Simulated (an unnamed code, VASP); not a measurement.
## Zr3S5 in VASP and in the unnamed code

```
CELL_PARAMETERS angstrom
3.62739 0.00000 0.00000
0.00000 8.60566 0.00000
0.00000 0.00000 25.73360
ATOMIC_POSITIONS crystal
Zr 0.50000 0.53996 0.31169
Zr 0.00000 0.59326 0.42365
Zr 0.50000 0.23155 0.47709
Zr 0.00000 0.90286 0.52292
Zr 0.50000 0.54121 0.57634
Zr 0.00000 0.59450 0.68831
S 0.00000 0.52713 0.25151
S 0.50000 0.38320 0.39174
S 0.50000 0.75567 0.37175
S 0.00000 0.05314 0.44002
S 0.00000 0.42418 0.51038
S 0.50000 0.71025 0.48962
S 0.50000 0.08131 0.55998
S 0.00000 0.37880 0.62825
S 0.00000 0.75128 0.60826
S 0.50000 0.60726 0.74849
```

Alike in both runs: functional PBEsol; k mesh 7 × 3 × 1; occupations gaussian, width 0.05 eV; no spin polarisation.

The unnamed code relaxed the structure, and its values are those at the end. VASP's run is a single point on that final structure, the one shown.

|  | VASP | unnamed code |
| --- | --- | --- |
| version | VASP 6.6.1 | unnamed code |
| potentials or method | VASP PAW PBE potentials, release 64 (Zr_sv, S), cutoff 400 eV | scalar-relativistic, plane waves, PAW |
| valence electrons in the cell | 132 | 132 |

|  | VASP | unnamed code | unnamed code less VASP |
| --- | --- | --- | --- |
| gap on the k mesh at the Fermi level (eV) | 0.12 | 0.13 | +0.001 |
| least direct gap on the mesh (eV) | 0.21 | 0.20 | -0.001 |
| rms of the force components (eV/Å) | 0.008 | 0.001 | -0.0069 |

VASP's potentials were made for PBE, not for PBEsol.

Time and hardware:

- unnamed code: 7.8 min of wall time on 2 threads of an Intel Xeon 6975P-C (Granite Rapids), started by `dft run input.yaml --threads 2 --pin off --max-ram 5120MiB --backend cpu --events-out ev --progress --plain --runs-dir out`.

Each time is that of a single run on a shared host, so it is rough. The unnamed code's time covers its whole relaxation, of 25 steps. The unnamed code was a development build. These times show the scale of the cost.
